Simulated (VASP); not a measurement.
# Rb3Zn (P1) in VASP: single point with PBE

Aim: the single point of Rb3Zn with PBE.

Program: VASP 6.6.1. These are calculated values, not measurements. Logs are shortened: lines on timing, memory, paths and dates and some standing lists are left out, and cuts for length are marked.

**1. The cell of the first run**

The typed cell holds 4 atoms: a = 7.722 Å, b = 7.722 Å, c = 7.722 Å, α = 132.02°, β = 132.02°, γ = 70.20°.

**2. Single point, PBE (atoms moved at random)**

File INCAR:

```
SYSTEM = Rb3Zn
PREC = Accurate
ENCUT = 520
EDIFF = 1E-6
ISMEAR = -1
SIGMA = 0.05
LREAL = .False.
LASPH = .True.
NELM = 80
ALGO = Fast
ISIF = 2
LWAVE = .False.
LCHARG = .True.
GGA = PE
LELF = .True.
LVHAR = .True.
NBANDS = 28
```

File KPOINTS:

```
Automatic mesh
0
Gamma
  6 6 6
  0 0 0
```

File POSCAR:

```
Rb3Zn
1.0
   -3.1396880000      3.1396880000      6.3175350000
    3.1396880000     -3.1396880000      6.3175350000
    3.1396880000      3.1396880000     -6.3175350000
Rb Zn
3 1
Direct
    0.4964240000      0.5027780000     -0.0029750000
    0.2490740000      0.7506530000      0.4988620000
    0.7498340000      0.2481850000      0.4916970000
   -0.0016080000     -0.0052400000     -0.0014260000
```

Potentials or basis: VASP PAW PBE potentials, release 64 (Rb_sv, Zn).

On the command line:

```console
$ cat potpaw_PBE.64/Rb_sv/POTCAR potpaw_PBE.64/Zn/POTCAR > POTCAR
$ mpirun -np 1 vasp_std > vasp.out
```

OUTCAR:

```text
SYSTEM = Rb3Zn
   PREC = Accurate
   ENCUT = 520
   EDIFF = 1E-6
   ISMEAR = -1
   LREAL = .False.
   LASPH = .True.
   NELM = 80
   ISIF = 2
   GGA = PE

 ion  position               nearest neighbor table
   1  0.496  0.503  0.997-   4 4.40   3 4.43   2 4.43   3 4.44   3 4.44   2 4.45   2 4.46   2 4.47
                             3 4.50
   2  0.249  0.751  0.499-   3 4.41   4 4.41   3 4.43   1 4.43   1 4.45   3 4.45   1 4.46   1 4.47
                             3 4.47
   3  0.750  0.248  0.492-   4 4.39   2 4.41   4 4.41   2 4.43   1 4.43   1 4.44   1 4.44   2 4.45
                             2 4.47   1 4.50
   4  0.998  0.995  0.999-   3 4.39   1 4.40   3 4.41   2 4.41

  LATTYP: Found a body centered tetragonal cell.
 ALAT       =     6.2793760000
 C/A-ratio  =     2.0121537554

  Lattice vectors:

 A1 = (  -3.1396880000,   3.1396880000,   6.3175350000)
 A2 = (   3.1396880000,  -3.1396880000,   6.3175350000)
 A3 = (   3.1396880000,   3.1396880000,  -6.3175350000)

Analysis of symmetry for initial positions (statically):
=====================================================================
 Subroutine PRICEL returns:
 Original cell was already a primitive cell.

 Routine SETGRP: Setting up the symmetry group for a
 body centered tetragonal supercell.

 Subroutine GETGRP returns: Found  1 space group operations
 (whereof  1 operations were pure point group operations)
 out of a pool of 16 trial point group operations.

The static configuration has the point symmetry C_1 .

Analysis of symmetry for dynamics (positions and initial velocities):
=====================================================================
 Subroutine PRICEL returns:
 Original cell was already a primitive cell.

 Routine SETGRP: Setting up the symmetry group for a
 body centered tetragonal supercell.

 Subroutine GETGRP returns: Found  1 space group operations
 (whereof  1 operations were pure point group operations)
 out of a pool of 16 trial point group operations.

The dynamic configuration has the point symmetry C_1 .

 Subroutine INISYM returns: Found  1 space group operations
 (whereof  1 operations are pure point group operations),
 and found     1 'primitive' translations

----------------------------------------------------------------------------------------

                                     Primitive cell

  volume of cell :     249.1040

  direct lattice vectors                    reciprocal lattice vectors
    -3.139688000  3.139688000  6.317535000     0.000000000  0.159251493  0.079144793
     3.139688000 -3.139688000  6.317535000     0.159251493  0.000000000  0.079144793
     3.139688000  3.139688000 -6.317535000     0.159251493  0.159251493  0.000000000

  length of vectors
     7.721821673  7.721821673  7.721821673     0.177834013  0.177834013  0.225215621

  position of ions in fractional coordinates (direct lattice)
     0.496424000  0.502778000  0.997025000
     0.249074000  0.750653000  0.498862000
     0.749834000  0.248185000  0.491697000
     0.998392000  0.994760000  0.998574000

  ion indices of the primitive-cell ions
   primitive index   ion index
                 1           1
                 2           2
                 3           3
                 4           4

----------------------------------------------------------------------------------------

 KPOINTS: Automatic mesh

Automatic generation of k-mesh.
 Grid dimensions read from file:
 generate k-points for:    6    6    6

 Generating k-lattice:

  Cartesian coordinates                     Fractional coordinates (reciprocal lattice)
     0.000000000  0.026541915  0.013190799     0.166666667  0.000000000 -0.000000000
     0.026541915  0.000000000  0.013190799     0.000000000  0.166666667 -0.000000000
     0.026541915  0.026541915  0.000000000     0.000000000  0.000000000  0.166666667

  Length of vectors
     0.029639002  0.029639002  0.037535937

  Shift w.r.t. Gamma in fractional coordinates (k-lattice)
     0.000000000  0.000000000  0.000000000

 Subroutine IBZKPT returns following result:
 ===========================================

 Found    112 irreducible k-points:

 Following reciprocal coordinates:
            Coordinates               Weight
  0.000000  0.000000  0.000000      1.000000
  0.166667  0.000000  0.000000      2.000000
  0.000000  0.166667  0.000000      2.000000
  0.000000  0.166667 -0.166667      2.000000
  0.166667  0.000000 -0.166667      2.000000
  0.333333  0.000000  0.000000      2.000000
[... 16 lines left out ...]
 -0.000000  0.500000  0.333333      2.000000
 -0.166667 -0.333333  0.000000      2.000000
 [... further k-points ...]
   k-points           NKPTS =    112   k-points in BZ     NKDIM =    112   number of bands    NBANDS=     28
   number of dos      NEDOS =    301   number of ions     NIONS =      4
   total plane-waves  NPLWV = 216000
   dimension x,y,z NGX =    60 NGY =   60 NGZ =   60
   dimension x,y,z NGXF=   120 NGYF=  120 NGZF=  120
   ions per type =               3   1
   NGX,Y,Z   is equivalent  to a cutoff of  12.92, 12.92, 12.92 a.u.
   NGXF,Y,Z  is equivalent  to a cutoff of  25.84, 25.84, 25.84 a.u.
 SYSTEM =  Rb3Zn
   PREC   = accura    normal or accurate (medium, high low for compatibility)
   ISTART =      0    job   : 0-new  1-cont  2-samecut
   ICHARG =      2    charge: 1-file 2-atom 10-const
   ISPIN  =      1    spin polarized calculation?
   LNONCOLLINEAR =      F non collinear calculations
   LSORBIT =      F    spin-orbit coupling
   LASPH  =      T    aspherical Exc in radial PAW
   ENCUT  =  520.0 eV  38.22 Ry    6.18 a.u.  14.36 14.36 14.36*2*pi/ulx,y,z
   NELM   =     80;   NELMIN=  2; NELMDL= -5     # of ELM steps
   EDIFF  = 0.1E-05   stopping-criterion for ELM
   LREAL  =      F    real-space projection
   EDIFFG = 0.1E-04   stopping-criterion for IOM
   NSW    =      0    number of steps for IOM
   IBRION =     -1    ionic relax: 0-MD 1-quasi-New 2-CG
   NFREE  =      0    steps in history (QN), initial steepest desc. (CG)
   ISIF   =      2    stress and relaxation
   ISYM   =      2    0-nonsym 1-usesym 2-fastsym
   POTIM  = 0.5000    time-step for ionic-motion
   TEBEG  =    0.0;   TEEND  =   0.0 temperature during run
   PSTRESS=    0.0 pullay stress
   NELECT =      39.0000    total number of electrons
   NUPDOWN=      -1.0000    fix difference up-down
   EMIN   =  10.00;   EMAX   =-10.00  energy-range for DOS
   EFERMI =   0.00;   METHOD = LEGACY
   ISMEAR =    -1;   SIGMA  =   0.05  broadening in eV -4-tet -1-fermi 0-gaus
   EFERMI_NEDOS =   21; number of points for ismear=-14 and -15
   IALGO  =     68    algorithm
   IMIX   =      4    mixing-type and parameters
     AMIX     =   0.40;   BMIX     =  1.00
     AMIX_MAG =   1.60;   BMIX_MAG =  1.00
  volume/ion in A,a.u.               =      62.28       420.26
  Fermi-wavevector in a.u.,A,eV,Ry     =   0.882340  1.667382 10.592470  0.778525
  Thomas-Fermi vector in A             =   2.002959
   LORBIT       =      0    0 simple, 1 ext, 2 COOP (PROOUT), +10 PAW based schemes
   GGA     = PE    functional components
   LHFCALC =     F    Hartree Fock is set to
   AEXX    =    0.0000 exact exchange contribution
   IVDW    =     0    specifies the selected vdW correction
   LEPSILON=     F    determine dielectric tensor
   LRPA    =     F    only Hartree local field effects (RPA)
 non-spin polarized calculation
 RMM-DIIS sequential band-by-band and
  energy-cutoff  :      520.00
  volume of cell :      249.10
 maximum number of plane-waves:      6752
 NGX is ok and might be reduce to    60
   NGX = 29   NGY = 29   NGZ = 29

 number of electron      38.9999999 magnetization

 Free energy of the ion-electron system (eV)
  ---------------------------------------------------
  ext. energy  EPLUGINS =         0.00000000
  ---------------------------------------------------
  free energy    TOTEN  =        -3.23493548 eV

  energy without entropy =       -3.20910863  energy(sigma->0) =       -3.22202205

 E-fermi :   0.4928     XC(G=0):  -6.2973

 val. band max:        0.4579457015   @ k =   0.5000  -0.3333  -0.1667
 cond. band min:       0.4976412123   @ k =   0.1667   0.5000   0.3333
 fundamental gap:      0.0396955108
 Fermi energy:         0.4928351523

 k-point     1 :       0.0000    0.0000    0.0000
  band No.  band energies     occupation
      1     -28.4116      2.00000
      2     -28.3712      2.00000
      3     -28.3590      2.00000
      4     -12.6182      2.00000
      5     -12.5492      2.00000
      6     -12.5473      2.00000
[... 20 lines left out ...]
     27       2.9029      0.00000
     28       2.9082      0.00000

 k-point     2 :       0.1667    0.0000    0.0000
  band No.  band energies     occupation
      1     -28.4110      2.00000
      2     -28.3707      2.00000
      3     -28.3600      2.00000
      4     -12.6180      2.00000
      5     -12.5433      2.00000
      6     -12.5414      2.00000
[... 20 lines left out ...]
     27       2.8981      0.00000
     28       2.9054      0.00000

 k-point     3 :       0.0000    0.1667    0.0000
  band No.  band energies     occupation
      1     -28.4110      2.00000
      2     -28.3707      2.00000
      3     -28.3600      2.00000
      4     -12.6166      2.00000
      5     -12.5460      2.00000
      6     -12.5394      2.00000
[... 20 lines left out ...]
     27       2.8869      0.00000
     28       2.9051      0.00000

 k-point     4 :       0.0000    0.1667   -0.1667
  band No.  band energies     occupation
      1     -28.4110      2.00000
      2     -28.3707      2.00000
      3     -28.3600      2.00000
      4     -12.6179      2.00000
      5     -12.5434      2.00000
      6     -12.5411      2.00000
[... 20 lines left out ...]
     27       2.8962      0.00000
     28       2.9031      0.00000

 k-point     5 :       0.1667    0.0000   -0.1667
  band No.  band energies     occupation
      1     -28.4111      2.00000
      2     -28.3707      2.00000
      3     -28.3600      2.00000
      4     -12.6169      2.00000
      5     -12.5449      2.00000
      6     -12.5403      2.00000
[... 20 lines left out ...]
     27       2.8950      0.00000
     28       2.9078      0.00000

 k-point     6 :       0.3333    0.0000    0.0000
  band No.  band energies     occupation
      1     -28.4099      2.00000
      2     -28.3691      2.00000
      3     -28.3627      2.00000
      4     -12.6106      2.00000
      5     -12.5430      2.00000
      6     -12.5333      2.00000
[... 463 lines left out ...]
      5     -12.5628      2.00000
      6     -12.5319      2.00000
[... 20 lines left out ...]
     27       3.3367      0.00000
     28       3.5648      0.00000

 k-point    22 :      -0.3333   -0.1667    0.5000
  band No.  band energies     occupation
      1     -28.4095      2.00000
      2     -28.3690      2.00000
      3     -28.3631      2.00000
      4     -12.6133      2.00000
      5     -12.5621      2.00000
      6     -12.5319      2.00000
[... 20 lines left out ...]
     27       3.3393      0.00000
     28       3.5650      0.00000

 k-point    23 :      -0.0000    0.5000    0.3333
  band No.  band energies     occupation
      1     -28.4094      2.00000
      2     -28.3691      2.00000
      3     -28.3631      2.00000
      4     -12.6136      2.00000
      5     -12.5608      2.00000
      6     -12.5333      2.00000
[... 20 lines left out ...]
     27       3.3330      0.00000
     28       3.5601      0.00000

 k-point    24 :      -0.1667   -0.3333    0.0000
  band No.  band energies     occupation
      1     -28.4095      2.00000
      2     -28.3691      2.00000
      3     -28.3631      2.00000
      4     -12.6118      2.00000
      5     -12.5624      2.00000
      6     -12.5342      2.00000
[... 20 lines left out ...]
     27       3.3396      0.00000
     28       3.6072      0.00000

 [... further k-points ...]
[... 5 lines left out ...]
  --------------------------------------------------------------------------------------
  -------------------------------------------------------------------------------------
  Total        0.1137351      0.1830030     -0.0081810     -0.0000085     -0.0129977      0.0325351
  in kB        0.7315171      1.1770315     -0.0526182     -0.0000549     -0.0835983      0.2092579
  external PRESSURE =       0.6186435 kB  Pullay stress =       0.0000000 kB

 VOLUME and BASIS-vectors are now :
 -----------------------------------------------------------------------------
  energy-cutoff  :      520.00
  volume of cell :      249.10
      direct lattice vectors                 reciprocal lattice vectors
    -3.139688000  3.139688000  6.317535000     0.000000000  0.159251493  0.079144793
     3.139688000 -3.139688000  6.317535000     0.159251493  0.000000000  0.079144793
     3.139688000  3.139688000 -6.317535000     0.159251493  0.159251493  0.000000000

 POSITION                                       TOTAL-FORCE (eV/Angst)
 -----------------------------------------------------------------------------------
      3.15030      3.11040      0.01375        -0.007742      0.004967      0.005451
      3.14107     -0.00853      3.16423        -0.014368     -0.008532     -0.000295
     -0.03125      3.11880      3.19871         0.022488      0.005309     -0.008059
      3.12381      3.14661      6.28328        -0.000378     -0.001744      0.002902
 -----------------------------------------------------------------------------------
    total drift:                               -0.000450      0.000064      0.000148

  FREE ENERGIE OF THE ION-ELECTRON SYSTEM (eV)
  ---------------------------------------------------
  free  energy   TOTEN  =        -3.2349354784 eV

  energy  without entropy=       -3.2091086299  energy(sigma->0) =       -3.22202205
```

It took 15 min on 1 thread of Intel Xeon Platinum 8488C (Sapphire Rapids), shared host; peak memory 0.95 GiB.

Results:

```
Free energy            : -3.2349 eV
Pressure               : 0.1 GPa
Largest force          : 0.024 eV/Å
Band gap on the k mesh : zero (an odd number of electrons rules out a gap without spin polarisation)
```

Forces on the atoms (eV/Å):
```
Rb  -0.008  0.005  0.005
Rb  -0.014 -0.009  0.000
Rb   0.022  0.005 -0.008
Zn   0.000 -0.002  0.003
```

Levels at points of the mesh, in eV from the Fermi level:
```
           k point  band 16  band 17  band 18  band 19  band 20  band 21  band 22  band 23
(0.00, 0.00, 0.00)    -7.13    -7.13    -3.85    -0.56     0.49     0.92     0.93     1.52
(0.50, 0.00, 0.00)    -7.13    -7.13    -3.45    -1.14     0.14     0.49     0.91     1.60
(0.00, 0.50, 0.00)    -7.13    -7.13    -3.45    -1.14     0.14     0.48     0.91     1.57
(0.00, 0.50, 0.50)    -7.13    -7.13    -3.46    -1.13     0.14     0.49     0.90     1.60
(0.50, 0.00, 0.50)    -7.13    -7.13    -3.45    -1.14     0.14     0.49     0.91     1.58
(0.50, 0.50, 0.00)    -7.13    -7.13    -3.36    -0.53     0.25     0.32     0.46     0.52
(0.00, 0.00, 0.50)    -7.13    -7.13    -3.36    -0.53     0.25     0.32     0.45     0.52
(0.50, 0.50, 0.50)    -7.13    -7.13    -3.56    -1.39     0.22     1.10     1.10     1.22
```

Caveat: the cell differs from its parent crystal (atoms moved at random).

The gap in the log of VASP goes by the Fermi energy; the results here count the filled bands.